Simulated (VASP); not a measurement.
A run of VASP 6.6.1 is set up as follows.

File INCAR:

```
SYSTEM = AlHF2
PREC = Accurate
ENCUT = 520
EDIFF = 1E-6
ISMEAR = 0
SIGMA = 0.1
LREAL = .FALSE.
LASPH = .TRUE.
NELM = 60
ALGO = Normal
ISIF = 2
LWAVE = .FALSE.
LCHARG = .FALSE.
GGA = PE
NBANDS = 17
```

The input KPOINTS:

```
regular mesh
0
G
  6 6 4
  0 0 0
```

File POSCAR:

```
AlHF2
1.0
    2.9536951800      0.0000000000      0.0000000000
    0.0000000000      3.0371915800      0.0000000000
    0.0000000000      0.0000000000      5.2952451800
Al H F
1 1 2
Direct
    0.0000000000      0.0000000000      0.0000000000
    0.5000000000      0.5000000000      0.5000000000
    0.0000000000      0.5000000000      0.7404888900
    0.0000000000      0.5000000000      0.2595111100
```

Potentials or basis: VASP PAW PBE potentials, release 64 (Al, H, F).

Run with:

```console
$ cat potpaw_PBE.64/Al/POTCAR potpaw_PBE.64/H/POTCAR potpaw_PBE.64/F/POTCAR > POTCAR
$ mpirun -np 1 vasp_std > vasp.out
```

**Question.** What does it give for the largest force?

**Answer.** 0.621 eV/Å.

**Question.** Predict the pressure.

**Answer.** -4.9 GPa.

**Question.** What does it give for the band gap on the k mesh?

**Answer.** Zero (bands 9 and 10 overlap by 1.46 eV).

Forces on the atoms (eV/Å):
```
Al   0.000  0.000  0.000
H    0.000  0.000  0.000
F    0.000  0.000  0.621
F    0.000  0.000 -0.621
```

Caveat: the cell stands under tension.

The PBE single point behind this (4 atoms in its input) took 14 s (wall time) on one MPI rank of Intel Xeon Platinum 8488C (Sapphire Rapids). The host was shared with other jobs, which can slow a run.
